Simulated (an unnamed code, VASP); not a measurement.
**Two plane-wave programs on WS2**

```
CELL_PARAMETERS angstrom
3.18321 0.00000 0.00000
-1.59160 2.75674 0.00000
0.00000 0.00000 23.66876
ATOMIC_POSITIONS crystal
W 0.33333 0.66667 0.62826
W 0.66667 0.33333 0.37174
S 0.33333 0.66667 0.30552
S 0.66667 0.33333 0.56213
S 0.33333 0.66667 0.43787
S 0.66667 0.33333 0.69448
```

Alike in both runs: functional PBE; dispersion D3(BJ); k mesh 12 × 12 × 2; occupations gaussian, width 0.02 eV; no spin polarisation.

The unnamed code relaxed the structure, and its values are those at the end. VASP's run is a single point on that final structure, the one shown.

|  | VASP | unnamed code |
| --- | --- | --- |
| version | VASP 6.6.1 | unnamed code |
| potentials or method | VASP PAW PBE potentials, release 64 (W_sv, S) | scalar-relativistic, plane waves, PAW |
| plane-wave cutoff (eV) | 500 | 420 |
| valence electrons in the cell | 52 | 52 |

```csv
,VASP,unnamed code,unnamed code less VASP
gap on the k mesh at the Fermi level (eV),1.33,1.31,-0.019
least direct gap on the mesh (eV),1.77,1.77,-0.003
```

The unnamed code's warnings: stress scf threshold loose.

Neither program's run includes spin-orbit coupling.

Run times:

- unnamed code: 86 s of wall time on 1 thread of an Arm Neoverse V2, started by `dft run input.yaml --threads 1 --pin off --max-ram 2560MiB --backend cpu --events-out ev --progress --plain --runs-dir out`.

Each run was timed once on a host shared with other jobs, which can slow it. The unnamed code's time covers its whole relaxation, of 5 steps. The unnamed code was a development build. These times show the scale of the cost.
